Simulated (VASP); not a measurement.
Set up this calculation in VASP 6.6.1, as the native input.

| Quantity | Value |
| --- | --- |
| Task | single point |
| Functional | LDA |
| Potentials or basis | VASP PAW LDA potentials, release 64 (Nb_sv, C) |
| Cutoff | 600 eV |
| k mesh | 10 × 10 × 10 |
| Occupations | fermi-dirac, width 0.05 eV |
| Spin | no spin polarisation |
| Dipole correction | no |
| Further INCAR settings | ALGO = Normal; EDIFF = 1e-06; NBANDS = 16 |

The structure of NbC (Niobocarbide) lies in POSCAR:

```
NbC
1.0
    0.0000000000      2.2783758323      2.2783758323
    2.2783758323      0.0000000000      2.2783758323
    2.2783758323      2.2783758323      0.0000000000
Nb C
1 1
Direct
    0.0000000000      0.0000000000      0.0000000000
    0.5000000000      0.5000000000      0.5000000000
```

These files were run (other wordings do the same):

INCAR

```
ALGO = Normal
EDIFF = 1E-6
ENCUT = 600
GGA = CA
GGA_COMPAT = F
ISIF = 2
ISMEAR = -1
LASPH = T
LCHARG = F
LREAL = F
LWAVE = F
NBANDS = 16
NELM = 120
PREC = Accurate
SIGMA = 0.05
```

KPOINTS

```
k-points
0
Gamma
  10 10 10
```

Potentials or basis: VASP PAW LDA potentials, release 64 (Nb_sv, C).

Run with:

```console
$ cat potpaw_LDA.64/Nb_sv/POTCAR potpaw_LDA.64/C/POTCAR > POTCAR
$ mpirun -np 1 vasp_std > vasp.out
```

It gave:

| Item | Value |
| --- | --- |
| Pressure | -24.2 GPa |

Run time: 22 s on 1 thread of Intel Xeon 6975P-C (shared host), peak memory 0.16 GiB.
